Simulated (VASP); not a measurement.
Set up this calculation in VASP 6.6.1, as the native input.

```yaml
Task: single point
Functional: PBEsol
Potentials_or_basis: VASP PAW PBE potentials, release 64 (Sb, Mg)
Cutoff: 600 eV
k_mesh: 7 × 7 × 4
Occupations: fermi-dirac, width 0.05 eV
Spin: no spin polarisation
Dipole_correction: no
Further_INCAR_settings: ALGO = Normal; EDIFF = 1e-06; NBANDS = 16
```

The structure of Mg3Sb2 lies in POSCAR:

```
Mg3Sb2
1.0
    4.5820000000      0.0000000000      0.0000000000
   -2.2910000000      3.9681284001      0.0000000000
    0.0000000000      0.0000000000      7.2440000000
Sb Mg
2 3
Direct
    0.6797930000      0.3418750000      0.7606440000
    0.3351670000      0.6662370000      0.2380850000
   -0.0036720000      0.0124290000      0.0011490000
    0.6618000000      0.3271570000      0.3688740000
    0.3270500000      0.6749260000      0.6319780000
```

This cell differs from its parent crystal: atoms moved at random.

These files were run (other wordings do the same):

INCAR

```
SYSTEM = Mg3Sb2
  ALGO = Normal
  EDIFF = 1E-6
  ENCUT = 600
  GGA = PS
  GGA_COMPAT = .False.
  ISIF = 2
  ISMEAR = -1
  LASPH = .True.
  LCHARG = .False.
  LREAL = .False.
  LWAVE = .False.
  NBANDS = 16
  NELM = 120
  PREC = Accurate
  SIGMA = 0.05
```

KPOINTS

```
k-points
0
Gamma
  7 7 4
  0 0 0
```

Potentials or basis: VASP PAW PBE potentials, release 64 (Sb, Mg).

Command:

```sh
$ cat potpaw_PBE.64/Sb/POTCAR potpaw_PBE.64/Mg/POTCAR > POTCAR
$ mpirun -np 1 vasp_std > vasp.out
```

Results of the run:

| Quantity | Value |
| --- | --- |
| Pressure | -0.1 GPa |
| Largest force | 0.766 eV/Å |
| Band gap on the k mesh | 0.38 eV (least direct gap 1.15 eV) |

Caveat: the cell differs from its parent crystal (atoms moved at random); semilocal functionals underestimate gaps, and a narrow one can read as zero; the PAW data sets were made with another functional, which shifts forces and pressure a little; spin-orbit coupling is left out, which moves the levels of the heavy elements.

It took 6 min on 1 thread of Intel Xeon 8259CL (shared host), peak memory 0.46 GiB.
